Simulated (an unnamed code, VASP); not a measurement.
One calculation of GaAs, two programs

```xyz
8
Lattice="12.5000 0.0000 0.0000 0.0000 12.3000 0.0000 0.0000 0.0000 13.3000" Properties=species:S:1:pos:R:3 pbc="T T T"
Ga    5.8763    5.7701    8.1108
Ga    4.6797    4.3217    5.5467
Ga    7.5973    4.8134    5.8032
Ga    6.6217    7.6463    5.6156
As    6.1633    5.7046    4.0908
As    4.3005    4.0089    7.9018
As    8.1262    4.4382    8.0178
As    6.6422    8.0053    8.0064
```

Alike in both runs: functional PBE; k mesh 1 × 1 × 1; occupations gaussian, width 0.05 eV; collinear spin.

The unnamed code relaxed the structure, and its values are those at the end. VASP's run is a single point on that final structure, the one shown.

|  | VASP | unnamed code |
| --- | --- | --- |
| version | VASP 6.6.1 | unnamed code |
| potentials or method | VASP PAW PBE potentials, release 64 (Ga_d, As) | scalar-relativistic, plane waves, PAW |
| plane-wave cutoff (eV) | 400 | 420 |
| valence electrons in the cell | 72 | 112 |

```csv
,VASP,unnamed code,unnamed code less VASP
gap on the k mesh at the Fermi level (eV),0.57,0.58,+0.005
rms of the force components (eV/Å),0.021,0.014,-0.0072
net moment per atom (μB),0.25,0.25,0.000
size of the moment on the site where the two differ most (μB),0.39,0.31,-0.079
```

Site moments also hang on the region over which each program counts them. The functional is the same, so the differences come from potentials, cutoffs and numerics. VASP's potentials hold 72 valence electrons a cell and the unnamed code's 112, so a difference there can come from the potentials and not from the codes. The unnamed code's warnings: seeded moment not kept, xc potential rough in thin density.

Run times:

|  | unnamed code | VASP |
| --- | --- | --- |
| wall time | 165 s | not given |
| run on | 4 threads | 1 core |
| processor | Arm Neoverse V1 | Intel Xeon 8259CL |
| launch command | `dft run input.yaml --threads 4 --pin off --max-ram 11264MiB --backend cpu --events-out ev --progress --plain --runs-dir out` | `mpirun -np 1 vasp_gam > vasp.out` |

Each time is that of a single run on a host shared with other jobs, which can slow it. The unnamed code's time covers its whole relaxation, of 11 steps. The unnamed code was a development build. These times show the scale of the cost.
